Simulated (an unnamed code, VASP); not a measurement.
This is a calculation of CaS for the unnamed code.

Contents of input.yaml:

```yaml
crystal:
  lattice:
    - [0.0, 2.7849633071, 2.7849633071]
    - [2.7849633071, 0.0, 2.7849633071]
    - [2.7849633071, 2.7849633071, 0.0]
  atoms:
    - { symbol: Ca, position: [0.0, 0.0, 0.0] }
    - { symbol: S, position: [0.5, 0.5, 0.5] }
kpoints:
  mp_grid: { grid: [8, 8, 8] }
scf:
  occupations: { method: fermi_dirac, width: 0.05 }
hamiltonian:
  xc: pbesol
  pseudopotentials: { kind: all_electron, lapw: { basis_error: 0.0005 } }
output:
  forces: true
  stress: true
  eigenvalues: true
```

Potentials or basis: all-electron LAPW, scalar-relativistic.

Command:

```console
$ dft run input.yaml --threads 1 --pin off --max-ram 3072MiB --backend cpu --events-out ev --progress --plain --runs-dir out
```

Task: Set up the same calculation for VASP 6.6.1. Potentials there: VASP PAW PBE potentials, release 64 (Ca_sv, S).

Result: As run (the cutoff follows the program's own potentials):

File INCAR:

```
SYSTEM = CaS
PREC     = Accurate       ! precision mode
ENCUT    = 500            ! plane-wave cutoff, eV
EDIFF    = 1E-6           ! SCF threshold, eV
ISMEAR   = -1             ! smearing method
SIGMA    = 0.05           ! smearing width, eV
LREAL    = .FALSE.        ! projectors in reciprocal space
LASPH    = .TRUE.         ! aspherical terms in the spheres
NELM     = 120            ! most SCF steps
ALGO     = Normal         ! electronic algorithm
ISIF     = 2              ! what is computed and relaxed
LWAVE    = .FALSE.        ! write WAVECAR
LCHARG   = .FALSE.        ! write CHGCAR
GGA      = PS             ! functional
NBANDS   = 15             ! bands
GGA_COMPAT= .FALSE.
```

Contents of KPOINTS:

```
regular mesh
0
G
  8 8 8
  0 0 0
```

File POSCAR:

```
CaS
1.0
    0.0000000000      2.7849633071      2.7849633071
    2.7849633071      0.0000000000      2.7849633071
    2.7849633071      2.7849633071      0.0000000000
Ca S
1 1
Direct
    0.0000000000      0.0000000000      0.0000000000
    0.5000000000      0.5000000000      0.5000000000
```

Potentials or basis: VASP PAW PBE potentials, release 64 (Ca_sv, S).

The run is started by

```bash
$ cat potpaw_PBE.64/Ca_sv/POTCAR potpaw_PBE.64/S/POTCAR > POTCAR
$ mpirun -np 1 vasp_std > vasp.out
```

Both were run:

|  | VASP | unnamed code | unnamed code less VASP |
| --- | --- | --- | --- |
| gap on the k mesh at the Fermi level (eV) | 2.06 | 2.07 | +0.007 |
| least direct gap on the mesh (eV) | 2.93 | 2.93 | +0.006 |
| pressure (GPa) | 2.5 | 2.2 | -0.23 |

VASP's potentials were made for PBE, not for PBEsol. The unnamed code ran all-electron here, and VASP with PAW potentials.

Cost of the runs:

- unnamed code: 3.1 s of wall time on 1 thread of an Arm Neoverse V2, started by `dft run input.yaml --threads 1 --pin off --max-ram 3072MiB --backend cpu --events-out ev --progress --plain --runs-dir out`.

Each time is that of a single run on a shared host, so it is rough. A run may also have computed things that aren't shown. The unnamed code was a development build.
